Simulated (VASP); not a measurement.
Runs of VASP 6.6.1 on Ag. The structure is that of space group P6/mmm (No. 191), or close to it. The cells are those of the table. This isn't the form of Ag at room conditions, which is fcc.

```tsv
task	cell	k mesh	cutoff (eV)	gap on the mesh (eV)	pressure (GPa)
single point	a = 4.777, b = 4.777, c = 2.863 Å, angles 90.0, 90.0, 120.0°, 3 atoms	10 × 10 × 14	520	none	-0.1
single point	a = 4.961, b = 4.961, c = 2.974 Å, angles 90.0, 90.0, 120.0°, 3 atoms	9 × 9 × 12	520	none	-6.0
single point	a = 4.777, b = 4.777, c = 2.863 Å, angles 90.0, 90.0, 120.0°, 3 atoms	8 × 8 × 11	520	none	-0.1
relaxation of cell and atoms	relaxed from a = 4.585, b = 4.585, c = 2.811 Å, angles 90.0, 90.0, 120.0°, 3 atoms	8 × 8 × 11	600	none	0.0
single point	a = 4.578, b = 4.578, c = 2.744 Å, angles 90.0, 90.0, 120.0°, 3 atoms	9 × 9 × 12	520	none	13.5
single point	a = 4.901, b = 4.901, c = 2.938 Å, angles 90.0, 90.0, 120.0°, 3 atoms	9 × 9 × 12	520	none	(a)
single point	a = 4.712, b = 4.712, c = 2.825 Å, angles 90.0, 90.0, 120.0°, 3 atoms	9 × 9 × 12	520	none	3.3
single point	a = 4.777, b = 4.777, c = 2.863 Å, angles 90.0, 90.0, 120.0°, 3 atoms	9 × 9 × 12	520	none	-0.1
```

Alike in all rows: level revPBE; potentials or basis VASP PAW PBE potentials, release 64 (Ag); no spin polarisation; smearing fermi-dirac 0.1 eV.

**Question.** Fill in the values left out.

**Answer.** (a) -4.6.

Caveats: the PAW data sets were made with another functional, which shifts forces and pressure a little; the cell stands under tension (at least some runs); the cell stands under pressure (at least some runs).

A k mesh can miss the band edges, and the runs leave out spin-orbit coupling on Ag.

A gap of «none» marks levels without a gap at the run's occupations.

Wall-clock times with 3 atoms in the input: revPBE single point (7 runs), 39 to 77 s each on one MPI rank of AMD EPYC 9R45 (Zen 5); revPBE cell relaxation, 3.9 min on one MPI rank of Intel Xeon (Emerald Rapids). Launch command: `mpirun -np 1 vasp_std > vasp.out`. This isn't a like-for-like benchmark. The hosts were shared, so the times are rough.
